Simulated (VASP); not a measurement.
# HfTeSe in VASP: single point with r2SCAN

Aim: the single point of HfTeSe with r2SCAN.

Program: VASP 6.6.1. These are calculated values, not measurements. Logs are shortened: lines on timing, memory, paths and dates and some standing lists are left out, and cuts for length are marked.

### Step 1. The cell of the first run

The cell holds a slab with vacuum, 3 atoms: a = 3.750 Å, b = 3.750 Å, c = 32.000 Å, α = 90.00°, β = 90.00°, γ = 120.00°.

### Step 2. Single point, r2SCAN

POSCAR

```
HfTeSe
1.0
    3.7497129593      0.0000000000      0.0000000000
   -1.8748564797      3.2473466796      0.0000000000
    0.0000000000      0.0000000000     32.0000000000
Hf Se Te
1 1 1
Direct
    0.0000000000      0.0000000000      0.5038801231
    0.3333333333      0.6666666667      0.5531822415
    0.3333333333      0.6666666667      0.4429376354
```

INCAR.step1

```
PREC = Accurate
ENCUT = 520
ISMEAR = 0
SIGMA = 0.01
LREAL = False
LASPH = True
NELM = 100
LDIPOL = True
IDIPOL = 3
DIPOL = 0.5 0.5 0.500
NBANDS = 18
GGA = PE
ALGO = Normal
EDIFF = 1E-4
LWAVE = True
LCHARG = False
```

INCAR.step2

```
PREC = Accurate
ENCUT = 520
EDIFF = 1E-7
ISMEAR = 0
SIGMA = 0.01
LREAL = False
LASPH = True
NELM = 100
ALGO = Normal
ISIF = 2
LWAVE = False
LCHARG = True
LDIPOL = True
IDIPOL = 3
DIPOL = 0.5 0.5 0.500
METAGGA = R2SCAN
LMIXTAU = True
LELF = True
LVHAR = True
LVACPOTAV = True
NBANDS = 18
ISTART = 1
```

KPOINTS

```
regular mesh
0
Gamma
  12 12 1
```

Potentials or basis: VASP PAW PBE potentials, release 64 (Hf_pv, Se, Te).

Launch:

```bash
> cat potpaw_PBE.64/Hf_pv/POTCAR potpaw_PBE.64/Se/POTCAR potpaw_PBE.64/Te/POTCAR > POTCAR
> cp INCAR.step1 INCAR
> mpirun -np 1 vasp_std > vasp.out
> cp INCAR.step2 INCAR
> mpirun -np 1 vasp_std > vasp.out
```

OUTCAR:

```text
PREC = Accurate
   ENCUT = 520
   EDIFF = 1E-7
   ISMEAR = 0
   LREAL = False
   LASPH = True
   NELM = 100
   ISIF = 2
   METAGGA = R2SCAN
   ISTART = 1

 ion  position               nearest neighbor table
   1  0.000  0.000  0.504-   2 2.68   2 2.68   2 2.68   3 2.91   3 2.91   3 2.91
   2  0.333  0.667  0.553-   1 2.68   1 2.68   1 2.68
   3  0.333  0.667  0.443-   1 2.91   1 2.91   1 2.91

  LATTYP: Found a hexagonal cell.
 ALAT       =     3.7497129593
 C/A-ratio  =     8.5339865604

  Lattice vectors:

 A1 = (   3.7497129593,   0.0000000000,   0.0000000000)
 A2 = (  -1.8748564797,   3.2473466796,   0.0000000000)
 A3 = (   0.0000000000,   0.0000000000,  32.0000000000)

Analysis of symmetry for initial positions (statically):
=====================================================================
 Subroutine PRICEL returns:
 Original cell was already a primitive cell.

 Routine SETGRP: Setting up the symmetry group for a
 hexagonal supercell.

 Subroutine GETGRP returns: Found  6 space group operations
 (whereof  6 operations were pure point group operations)
 out of a pool of 24 trial point group operations.

The static configuration has the point symmetry C_3v.

Analysis of symmetry for dynamics (positions and initial velocities):
=====================================================================
 Subroutine PRICEL returns:
 Original cell was already a primitive cell.

 Routine SETGRP: Setting up the symmetry group for a
 hexagonal supercell.

 Subroutine GETGRP returns: Found  6 space group operations
 (whereof  6 operations were pure point group operations)
 out of a pool of 24 trial point group operations.

The dynamic configuration has the point symmetry C_3v.

 Subroutine INISYM returns: Found  6 space group operations
 (whereof  6 operations are pure point group operations),
 and found     1 'primitive' translations

----------------------------------------------------------------------------------------

                                     Primitive cell

  volume of cell :     389.6518

  direct lattice vectors                    reciprocal lattice vectors
     3.749712959  0.000000000  0.000000000     0.266687080  0.153971857  0.000000000
    -1.874856480  3.247346680  0.000000000     0.000000000  0.307943715  0.000000000
     0.000000000  0.000000000 32.000000000     0.000000000  0.000000000  0.031250000

  length of vectors
     3.749712959  3.749712959 32.000000000     0.307943715  0.307943715  0.031250000

  position of ions in fractional coordinates (direct lattice)
     0.000000000  0.000000000  0.503880123
     0.333333333  0.666666667  0.553182241
     0.333333333  0.666666667  0.442937635

  ion indices of the primitive-cell ions
   primitive index   ion index
                 1           1
                 2           2
                 3           3

----------------------------------------------------------------------------------------

 KPOINTS: regular mesh

Automatic generation of k-mesh.
 Grid dimensions read from file:
 generate k-points for:   12   12    1

 Generating k-lattice:

  Cartesian coordinates                     Fractional coordinates (reciprocal lattice)
     0.022223923  0.012830988  0.000000000     0.083333333  0.000000000  0.000000000
     0.000000000  0.025661976  0.000000000     0.000000000  0.083333333  0.000000000
     0.000000000  0.000000000  0.031250000     0.000000000  0.000000000  1.000000000

  Length of vectors
     0.025661976  0.025661976  0.031250000

  Shift w.r.t. Gamma in fractional coordinates (k-lattice)
     0.000000000  0.000000000  0.000000000

 Subroutine IBZKPT returns following result:
 ===========================================

 Found     19 irreducible k-points:

 Following reciprocal coordinates:
            Coordinates               Weight
  0.000000  0.000000  0.000000      1.000000
  0.083333 -0.000000  0.000000      6.000000
  0.166667 -0.000000  0.000000      6.000000
  0.250000 -0.000000  0.000000      6.000000
  0.333333 -0.000000  0.000000      6.000000
  0.416667  0.000000  0.000000      6.000000
[... 11 lines left out ...]
  0.333333  0.250000  0.000000     12.000000
  0.333333  0.333333  0.000000      2.000000
   k-points           NKPTS =     19   k-points in BZ     NKDIM =     19   number of bands    NBANDS=     18
   number of dos      NEDOS =    301   number of ions     NIONS =      3
   total plane-waves  NPLWV = 188160
   dimension x,y,z NGX =    28 NGY =   28 NGZ =  240
   dimension x,y,z NGXF=    56 NGYF=   56 NGZF=  480
   ions per type =               1   1   1
   NGX,Y,Z   is equivalent  to a cutoff of  12.41, 12.41, 12.47 a.u.
   NGXF,Y,Z  is equivalent  to a cutoff of  24.83, 24.83, 24.94 a.u.
 SYSTEM =  unknown system
   PREC   = accura    normal or accurate (medium, high low for compatibility)
   ISTART =      1    job   : 0-new  1-cont  2-samecut
   ICHARG =      0    charge: 1-file 2-atom 10-const
   ISPIN  =      1    spin polarized calculation?
   LNONCOLLINEAR =      F non collinear calculations
   LSORBIT =      F    spin-orbit coupling
   LASPH  =      T    aspherical Exc in radial PAW
   ENCUT  =  520.0 eV  38.22 Ry    6.18 a.u.   6.97  6.97 59.50*2*pi/ulx,y,z
   NELM   =    100;   NELMIN=  2; NELMDL=  0     # of ELM steps
   EDIFF  = 0.1E-06   stopping-criterion for ELM
   LREAL  =      F    real-space projection
   EDIFFG = 0.1E-05   stopping-criterion for IOM
   NSW    =      0    number of steps for IOM
   IBRION =     -1    ionic relax: 0-MD 1-quasi-New 2-CG
   NFREE  =      0    steps in history (QN), initial steepest desc. (CG)
   ISIF   =      2    stress and relaxation
   ISYM   =      2    0-nonsym 1-usesym 2-fastsym
   POTIM  = 0.5000    time-step for ionic-motion
   TEBEG  =    0.0;   TEEND  =   0.0 temperature during run
   PSTRESS=    0.0 pullay stress
   NELECT =      22.0000    total number of electrons
   NUPDOWN=      -1.0000    fix difference up-down
   EMIN   =  10.00;   EMAX   =-10.00  energy-range for DOS
   EFERMI =   0.00;   METHOD = LEGACY
   ISMEAR =     0;   SIGMA  =   0.01  broadening in eV -4-tet -1-fermi 0-gaus
   EFERMI_NEDOS =   21; number of points for ismear=-14 and -15
   IALGO  =     38    algorithm
   IMIX   =      4    mixing-type and parameters
     AMIX     =   0.40;   BMIX     =  1.00
     AMIX_MAG =   1.60;   BMIX_MAG =  1.00
  volume/ion in A,a.u.               =     129.88       876.50
  Fermi-wavevector in a.u.,A,eV,Ry     =   0.628044  1.186831  5.366675  0.394439
  Thomas-Fermi vector in A             =   1.689853
   LORBIT       =      0    0 simple, 1 ext, 2 COOP (PROOUT), +10 PAW based schemes
   METAGGA = R2SCAN    functional components
   LHFCALC =     F    Hartree Fock is set to
   AEXX    =    0.0000 exact exchange contribution
   IVDW    =     0    specifies the selected vdW correction
   LEPSILON=     F    determine dielectric tensor
   LRPA    =     F    only Hartree local field effects (RPA)
 non-spin polarized calculation
 Gauss-broadening in eV      SIGMA  =   0.01
  energy-cutoff  :      520.00
  volume of cell :      389.65
 maximum number of plane-waves:     10553
 NGX is ok and might be reduce to    28
   NGX = 13   NGY = 13   NGZ =119

 number of electron      22.0000001 magnetization

 dipolmoment           0.000000      0.000000     -0.003941 electrons x Angstroem

 Free energy of the ion-electron system (eV)
  ---------------------------------------------------
  ext. energy  EPLUGINS =         0.00000000
  ---------------------------------------------------
  free energy    TOTEN  =       -88.12116687 eV

  energy without entropy =      -88.12116687  energy(sigma->0) =      -88.12116687

 E-fermi :  -3.5334     XC(G=0):  -2.3366

 val. band max:       -3.5836644799   @ k =   0.0000   0.0000   0.0000
 cond. band min:      -3.1300944644   @ k =   0.4167   0.0000   0.0000
 fundamental gap:      0.4535700155
 Fermi energy:        -3.5334482652

 k-point     1 :       0.0000    0.0000    0.0000
  band No.  band energies     occupation
      1     -35.8454      2.00000
      2     -35.8454      2.00000
      3     -35.7814      2.00000
      4     -17.2715      2.00000
      5     -15.0323      2.00000
      6      -8.3032      2.00000
[... 10 lines left out ...]
     17       0.6477      0.00000
     18       2.0526      0.00000

 k-point     2 :       0.0833   -0.0000    0.0000
  band No.  band energies     occupation
      1     -35.8541      2.00000
      2     -35.8474      2.00000
      3     -35.7795      2.00000
      4     -17.2188      2.00000
      5     -14.9748      2.00000
      6      -8.2117      2.00000
[... 10 lines left out ...]
     17       1.0967      0.00000
     18       2.1597      0.00000

 k-point     3 :       0.1667   -0.0000    0.0000
  band No.  band energies     occupation
      1     -35.8777      2.00000
      2     -35.8528      2.00000
      3     -35.7743      2.00000
      4     -17.0730      2.00000
      5     -14.8063      2.00000
      6      -7.9560      2.00000
[... 10 lines left out ...]
     17       1.8879      0.00000
     18       2.4627      0.00000

 k-point     4 :       0.2500   -0.0000    0.0000
  band No.  band energies     occupation
      1     -35.9096      2.00000
      2     -35.8602      2.00000
      3     -35.7672      2.00000
      4     -16.8698      2.00000
      5     -14.5427      2.00000
      6      -7.6345      2.00000
[... 270 lines left out ...]
      4     -16.4517      2.00000
      5     -13.8472      2.00000
      6      -7.9314      2.00000
[... 10 lines left out ...]
     17       2.6001      0.00000
     18       3.8296      0.00000

 k-point    18 :       0.3333    0.2500    0.0000
  band No.  band energies     occupation
      1     -35.9522      2.00000
      2     -35.9102      2.00000
      3     -35.7504      2.00000
      4     -16.3736      2.00000
      5     -13.6843      2.00000
      6      -7.9488      2.00000
[... 10 lines left out ...]
     17       2.3277      0.00000
     18       3.3949      0.00000

 k-point    19 :       0.3333    0.3333    0.0000
  band No.  band energies     occupation
      1     -35.9449      2.00000
      2     -35.9228      2.00000
      3     -35.7495      2.00000
      4     -16.3455      2.00000
      5     -13.6239      2.00000
      6      -7.6775      2.00000
[... 10 lines left out ...]
     17       2.3382      0.00000
     18       2.8651      0.00000

------------------------ aborting loop because EDIFF is reached ----------------------------------------

 vacuum level on the upper side and lower side of the slab       (xc-potential included)        -0.033         0.006

  FORCE on cell =-STRESS in cart. coord.  units (eV):
  Direction    XX          YY          ZZ          XY          YZ          ZX
  --------------------------------------------------------------------------------------
  -------------------------------------------------------------------------------------
  Total        0.6282265      0.6282265     -0.7310976     -0.0000000      0.0000000      0.0000000
  in kB        2.5831531      2.5831531     -3.0061406     -0.0000000      0.0000000      0.0000000
  external PRESSURE =       0.7200552 kB  Pullay stress =       0.0000000 kB

 VOLUME and BASIS-vectors are now :
 -----------------------------------------------------------------------------
  energy-cutoff  :      520.00
  volume of cell :      389.65
      direct lattice vectors                 reciprocal lattice vectors
     3.749712959  0.000000000  0.000000000     0.266687080  0.153971857  0.000000000
    -1.874856480  3.247346680  0.000000000     0.000000000  0.307943715  0.000000000
     0.000000000  0.000000000 32.000000000     0.000000000  0.000000000  0.031250000

 POSITION                                       TOTAL-FORCE (eV/Angst)
 -----------------------------------------------------------------------------------
      0.00000      0.00000     16.12416        -0.000000      0.000000     -0.058535
     -0.00000      2.16490     17.70183        -0.000000     -0.000000     -0.172866
     -0.00000      2.16490     14.17400         0.000000      0.000000      0.231401
 -----------------------------------------------------------------------------------
    total drift:                                0.000001     -0.000001     -0.000014

  FREE ENERGIE OF THE ION-ELECTRON SYSTEM (eV)
  ---------------------------------------------------
  free  energy   TOTEN  =       -88.1211668699 eV

  energy  without entropy=      -88.1211668699  energy(sigma->0) =      -88.12116687

 vacuum level on the upper side and lower side of the slab         2.028         2.086
```

Wall time 16 min (1 thread of Intel Xeon Platinum 8488C (Sapphire Rapids), shared host); peak memory 0.62 GiB.

What came out:

```
Free energy                            : -88.1212 eV
Largest force                          : 0.231 eV/Å
Band gap on the k mesh                 : 0.45 eV, indirect (least direct gap 0.99 eV)
Ionisation potential of the upper face : 5.61 eV
```

Forces in eV/Å, atoms in the order of the input:
```
Hf   0.000  0.000 -0.059
Se   0.000  0.000 -0.173
Te   0.000  0.000  0.231
```

Levels at points of the mesh, in eV from the valence-band top:
| k point | band 7 | band 8 | band 9 | band 10 | band 11 | band 12 | band 13 | band 14 | band 15 | band 16 |
| --- | --- | --- | --- | --- | --- | --- | --- | --- | --- | --- |
| (0.00, 0.00, 0.00) | -2.00 | -2.00 | -1.28 | 0.00 | 0.00 | 1.91 | 3.58 | 3.58 | 3.78 | 3.78 |
| (0.50, 0.00, 0.00) | -3.74 | -3.15 | -2.35 | -1.01 | -0.54 | 0.46 | 3.70 | 3.95 | 4.05 | 4.98 |

Caveat: the PAW data sets were made with another functional, which shifts forces and pressure a little; spin-orbit coupling is left out, which moves the levels of the heavy elements.
